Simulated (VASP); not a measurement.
# AgRh: single point with PBE

The system is AgRh.

```
CELL_PARAMETERS angstrom
2.77759 0.00000 0.00000
-1.38879 2.40546 0.00000
0.00000 0.00000 4.80860
ATOMIC_POSITIONS crystal
Ag 0.97271 0.99520 0.50345
Rh 0.67133 0.31452 0.99114
```

This cell differs from its parent crystal: atoms moved at random.

```
Program             : VASP 6.6.1
Task                : single point
Functional          : PBE
Potentials or basis : VASP PAW PBE potentials, release 64 (Ag, Rh_pv)
Cutoff              : 520 eV
k mesh              : 11 × 11 × 6
Occupations         : fermi-dirac, width 0.05 eV
Spin                : no spin polarisation
```

| Quantity | Value |
| --- | --- |
| Pressure | -2.0 GPa |
| Largest force | 0.433 eV/Å |
| Band gap on the k mesh | zero (band 13 reaches 9.87 eV, above the bottom of band 14 at 8.54 eV) |

Forces in eV/Å, atoms in the order of the input:
```
Ag   0.111 -0.047 -0.416
Rh  -0.111  0.047  0.416
```

Stress tensor (GPa, compression positive):
```
-1.77 -0.59 -0.33
-0.59 -2.16  0.13
-0.33  0.13 -2.15
```

Levels at points of the mesh, in eV from the Fermi level:
```csv
k point,band 11,band 12,band 13,band 14,band 15,band 16
"(0.00, 0.00, 0.00)",-1.77,-1.75,0.10,0.17,0.22,5.34
"(0.00, 0.00, 0.50)",-2.43,-1.61,-1.56,0.07,0.13,11.42
```

Run time: 6.9 min on 1 thread of AMD EPYC 7R13 Processor (Zen 3), with other jobs on the host, peak memory 0.31 GiB.

Caveat: the cell differs from its parent crystal (atoms moved at random).
